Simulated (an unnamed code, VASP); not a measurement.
**One calculation of MnO2, two programs**

File INCAR:

```
PREC = Accurate
ENCUT = 600
EDIFF = 1E-6
ISMEAR = 0
SIGMA = 0.0615
LREAL = F
LASPH = T
NELM = 200
ALGO = Normal
ISIF = 2
LWAVE = F
LCHARG = F
ISPIN = 2
MAGMOM = 2.5 -2.5 0 0 0 0
LORBIT = 11
LMAXMIX = 4
LDAU = T
LDAUTYPE = 2
LDAUL = 2 -1
LDAUU = 2.34 0
LDAUJ = 0 0
LDAUPRINT = 1
GGA = CA
NBANDS = 38
GGA_COMPAT = F
```

KPOINTS

```
Automatic mesh
0
Gamma
  4 4 6
```

POSCAR

```
MnO2
1.0
    4.4818854700      0.0000000000      0.0000000000
    0.0000000000      4.4818854700      0.0000000000
    0.0000000000      0.0000000000      2.9461749300
Mn O
2 4
Direct
    0.0000000000      0.0000000000      0.0000000000
    0.5000000000      0.5000000000      0.5000000000
    0.3040000000      0.3040000000      0.0000000000
    0.6960000000      0.6960000000      0.0000000000
    0.8040000000      0.1960000000      0.5000000000
    0.1960000000      0.8040000000      0.5000000000
```

Input for the unnamed code:

```yaml
crystal:
  lattice:
    - [4.48188547, 0.0, 0.0]
    - [0.0, 4.48188547, 0.0]
    - [0.0, 0.0, 2.94617493]
  atoms:
    - { symbol: Mn, position: [0.0, 0.0, 0.0], spin: 2.5 }
    - { symbol: Mn, position: [0.5, 0.5, 0.5], spin: -2.5 }
    - { symbol: O, position: [0.304, 0.304, 0.0] }
    - { symbol: O, position: [0.696, 0.696, 0.0] }
    - { symbol: O, position: [0.804, 0.196, 0.5] }
    - { symbol: O, position: [0.196, 0.804, 0.5] }
kpoints:
  mp_grid: { grid: [4, 4, 6], shift: [0, 0, 0] }
magnetization:
  spin_polarized: true
scf:
  occupations: { method: gaussian, width: 0.0615 }
hamiltonian:
  pseudopotentials: { kind: paw }
  xc: lda
  hubbard:
    projectors: all-electron-ortho-atomic
    sites: [{ species: Mn, l: d, u_eff: 2.34 }]
basis:
  ecutwfc: 420
output:
  forces: true
  stress: true
  eigenvalues: true
```

Alike in both runs: task single point; functional LDA; k mesh 4 × 4 × 6; occupations gaussian, width 0.0615 eV; collinear spin; Hubbard terms Mn d U = 2.34 eV.

|  | VASP | unnamed code |
| --- | --- | --- |
| version | VASP 6.6.1 | unnamed code |
| potentials or method | VASP PAW LDA potentials, release 64 (Mn_pv, O), cutoff 600 eV | PAW plane waves |
| valence electrons in the cell | 50 | 54 |

The unnamed code gave:

```
gap on the k mesh at the Fermi level (eV)                     : none
pressure (GPa)                                                : -23.5
traceless stress, the component that is largest in VASP (GPa) : -3.48
rms of the force components (eV/Å)                            : 0.212
net moment per atom (μB)                                      : 0.00
size of the moment on the site where the two differ most (μB) : 2.51
```

What did VASP give for the same quantities?

gap on the k mesh at the Fermi level (eV): none; pressure (GPa): -22.8; traceless stress, the component that is largest in VASP (GPa): -3.63; rms of the force components (eV/Å): 0.199; net moment per atom (μB): 0.00; size of the moment on the site where the two differ most (μB): 2.79.

LDA's correlation is that of Perdew and Zunger in VASP and of Perdew and Wang (1992) in the unnamed code. Site moments also hang on the region over which each program counts them. The programs project onto different local orbitals, so the same U acts differently, and such runs can settle in different states. Atom by atom the forces differ by 0.013 eV/Å (rms over components). A gap of «none» marks a metal or a gap that the smearing closes. VASP's potentials hold 50 valence electrons a cell and the unnamed code's 54, so a difference there can come from the potentials and not from the codes.

Time and hardware:

- unnamed code: 11 s of wall time on 1 thread of an Arm Neoverse V2, started by `dft run input.yaml --threads 1 --pin off --max-ram 2560MiB --backend cpu --events-out ev --progress --plain --runs-dir out`.

Each run was timed once on a host shared with other jobs, which can slow it. A run may also have computed things that aren't shown. The unnamed code was a development build.
